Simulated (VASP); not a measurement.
# BN (P6_3/mmc) in VASP: settings compared, part 3 of 3

VASP 6.6.1. Earlier steps stand in the parts before.

### Step 5. Electric field gradients, PBE

INCAR reads:

```
SYSTEM = BN
ALGO     = Normal         ! electronic algorithm
EDIFF    = 1E-8           ! SCF threshold, eV
ENCUT    = 520            ! plane-wave cutoff, eV
GGA      = PE             ! functional
GGA_COMPAT= .False.      
ISIF     = 2              ! what is computed and relaxed
ISMEAR   = -1             ! smearing method
LASPH    = .True.         ! aspherical terms in the spheres
LCHARG   = .False.        ! write CHGCAR
LEFG     = .True.       
LREAL    = .False.        ! projectors in reciprocal space
LWAVE    = .False.        ! write WAVECAR
NBANDS   = 16             ! bands
NELM     = 120            ! most SCF steps
PREC     = Accurate       ! precision mode
SIGMA    = 0.02           ! smearing width, eV
```

KPOINTS reads:

```
k-points
0
Gamma
  13 13 5
  0 0 0
```

POSCAR reads:

```
BN
1.0
    2.5400000000      0.0000000000      0.0000000000
   -1.2700000000      2.1997045256      0.0000000000
    0.0000000000      0.0000000000      6.5980000000
B N
2 2
Direct
    0.3333333333      0.6666666667      0.2500000000
    0.6666666667      0.3333333333      0.7500000000
    0.3333333333      0.6666666667      0.7500000000
    0.6666666667      0.3333333333      0.2500000000
```

Potentials or basis: VASP PAW PBE potentials, release 64 (B, N).

The run is started by

```bash
$ cat potpaw_PBE.64/B/POTCAR potpaw_PBE.64/N/POTCAR > POTCAR
$ mpirun -np 1 vasp_std > vasp.out
```

OUTCAR:

```text
SYSTEM = BN
   EDIFF = 1E-8
   ENCUT = 520
   GGA = PE
   ISIF = 2
   ISMEAR = -1
   LASPH = .True.
   LREAL = .False.
   NELM = 120
   PREC = Accurate

 ion  position               nearest neighbor table
   1  0.333  0.667  0.250-   4 1.47   4 1.47   4 1.47
   2  0.667  0.333  0.750-   3 1.47   3 1.47   3 1.47
   3  0.333  0.667  0.750-   2 1.47   2 1.47   2 1.47
   4  0.667  0.333  0.250-   1 1.47   1 1.47   1 1.47

  LATTYP: Found a hexagonal cell.
 ALAT       =     2.5400000000
 C/A-ratio  =     2.5976377953

  Lattice vectors:

 A1 = (   2.5400000000,   0.0000000000,   0.0000000000)
 A2 = (  -1.2700000000,   2.1997045256,   0.0000000000)
 A3 = (   0.0000000000,   0.0000000000,   6.5980000000)

Analysis of symmetry for initial positions (statically):
=====================================================================
 Subroutine PRICEL returns:
 Original cell was already a primitive cell.

[... 661 lines left out ...]
     -0.00000      1.46647      1.64950         0.000000      0.000000      0.000000
      1.27000      0.73323      4.94850        -0.000000      0.000000      0.000000
     -0.00000      1.46647      4.94850        -0.000000      0.000000      0.000000
      1.27000      0.73323      1.64950         0.000000     -0.000000      0.000000
 -----------------------------------------------------------------------------------
    total drift:                               -0.000000      0.000000      0.000000

  FREE ENERGIE OF THE ION-ELECTRON SYSTEM (eV)
  ---------------------------------------------------
  free  energy   TOTEN  =       -35.1246722344 eV

  energy  without entropy=      -35.1246722344  energy(sigma->0) =      -35.12467223

 Electric field gradients (V/A^2)
---------------------------------------------------------------------
 ion       V_xx      V_yy      V_zz      V_xy      V_xz      V_yz
---------------------------------------------------------------------
   1     -17.065   -17.065    34.130     0.000    -0.000     0.000
   2     -17.065   -17.065    34.130     0.000     0.000    -0.000
   3       1.543     1.542    -3.085    -0.001    -0.000     0.000
   4       1.543     1.542    -3.085    -0.001     0.000    -0.000
---------------------------------------------------------------------

 Electric field gradients after diagonalization (V/A^2)
 (convention: |V_zz| > |V_xx| > |V_yy|)
----------------------------------------------------------------------
 ion       V_xx      V_yy      V_zz     asymmetry (V_yy - V_xx)/ V_zz
----------------------------------------------------------------------
   1     -17.065   -17.065    34.130       0.000
   2     -17.065   -17.065    34.130       0.000
   3       1.544     1.541    -3.085       0.001
   4       1.544     1.541    -3.085       0.001
----------------------------------------------------------------------

           NMR quadrupolar parameters

 Cq : quadrupolar parameter    Cq=e*Q*V_zz/h
 eta: asymmetry parameters     (V_yy - V_xx)/ V_zz
 Q  : nuclear electric quadrupole moment in mb (millibarn)
----------------------------------------------------------------------
 ion       Cq(MHz)       eta       Q (mb)
----------------------------------------------------------------------
   1       0.083       0.000       1.000
   2       0.083       0.000       1.000
   3      -0.007       0.001       1.000
   4      -0.007       0.001       1.000
----------------------------------------------------------------------
```

OSZICAR:

```text
N       E                     dE             d eps       ncg     rms          rms(c)
DAV:   1     0.461526178678E+02    0.46153E+02   -0.79873E+03  2016   0.927E+02
DAV:   2    -0.352453511892E+02   -0.81398E+02   -0.74311E+02  2872   0.215E+02
DAV:   3    -0.383781169234E+02   -0.31328E+01   -0.31177E+01  2592   0.412E+01
DAV:   4    -0.383976501161E+02   -0.19533E-01   -0.19529E-01  2576   0.366E+00
DAV:   5    -0.383978253608E+02   -0.17524E-03   -0.17524E-03  2544   0.335E-01    0.109E+01
DAV:   6    -0.354207945275E+02    0.29770E+01   -0.50265E+00  2600   0.172E+01    0.483E+00
DAV:   7    -0.351957557651E+02    0.22504E+00   -0.51882E-01  2712   0.525E+00    0.308E+00
DAV:   8    -0.351290181897E+02    0.66738E-01   -0.22247E-01  2696   0.313E+00    0.482E-01
DAV:   9    -0.351236821415E+02    0.53360E-02   -0.15115E-02  2352   0.101E+00    0.184E-01
DAV:  10    -0.351245641176E+02   -0.88198E-03   -0.14082E-03  2424   0.282E-01    0.357E-02
DAV:  11    -0.351246607513E+02   -0.96634E-04   -0.95719E-05  2512   0.790E-02    0.232E-02
DAV:  12    -0.351246719428E+02   -0.11191E-04   -0.27409E-05  2336   0.367E-02    0.284E-03
DAV:  13    -0.351246721131E+02   -0.17034E-06   -0.65394E-07  2688   0.607E-03    0.922E-04
DAV:  14    -0.351246722334E+02   -0.12027E-06   -0.16245E-07  2240   0.266E-03    0.211E-04
DAV:  15    -0.351246722344E+02   -0.10098E-08   -0.16908E-09  2272   0.333E-04
   1 F= -.35124672E+02 E0= -.35124672E+02  d E =-.190530E-10
```

Wall time 29 s (1 thread of Intel Xeon 8481C, shared host); peak memory 0.16 GiB.

What came out:

```
Free energy                             : -35.1247 eV
Pressure                                : -6.4 GPa
Band gap on the k mesh                  : 4.21 eV (least direct gap 4.55 eV)
Largest electric field gradient by atom : B +34.1; N -3.1 V/Å²
```

Stress tensor (GPa, compression positive):
```
-10.99   0.00   0.00
  0.00 -10.99   0.00
  0.00   0.00   2.91
```

Electric field gradients, principal values (V/Å²):
```csv
atom,least,middle,greatest (by size)
1 B,-17.065,-17.065,34.130
2 B,-17.065,-17.065,34.130
3 N,1.541,1.544,-3.085
4 N,1.541,1.544,-3.085
```

Caveat: the stress differs along the axes, from -11 to 3 GPa; without QUAD_EFG the Cq values of the log hold for a quadrupole moment of 1 mb, not for the nuclei; this functional lacks dispersion, which binds layers or chains, so the pressure and a relaxed spacing across them are unreliable.

### Step 6. Summary

```tsv
level	potentials or basis	gap on the mesh (eV)	pressure (GPa)
PBE+D4	VASP PAW PBE potentials, release 64 (B, N)	4.21	-8.9
LDA	VASP PAW LDA potentials, release 64 (B, N)	4.01	-13.7
PBEsol	VASP PAW PBE potentials, release 64 (B, N)	4.11	-9.0
PBE	VASP PAW PBE potentials, release 64 (B, N)	4.21	-6.4
```

Alike in all rows: task electric field gradients; no spin polarisation; cell as given; k mesh 13 × 13 × 5; cutoff (eV) 520; smearing fermi-dirac 0.02 eV.

Caveats: this functional lacks dispersion, which binds layers or chains, so the pressure and a relaxed spacing across them are unreliable (at least some runs); the stress differs along the axes, from -13 to -0 GPa (at least some runs); the stress differs along the axes, from -20 to -1 GPa (at least some runs); the stress differs along the axes, from -14 to 1 GPa (at least some runs); the PAW data sets were made with another functional, which shifts forces and pressure a little (at least some runs); the stress differs along the axes, from -11 to 3 GPa (at least some runs).

Absolute energies hang on the potentials; compare differences alone.
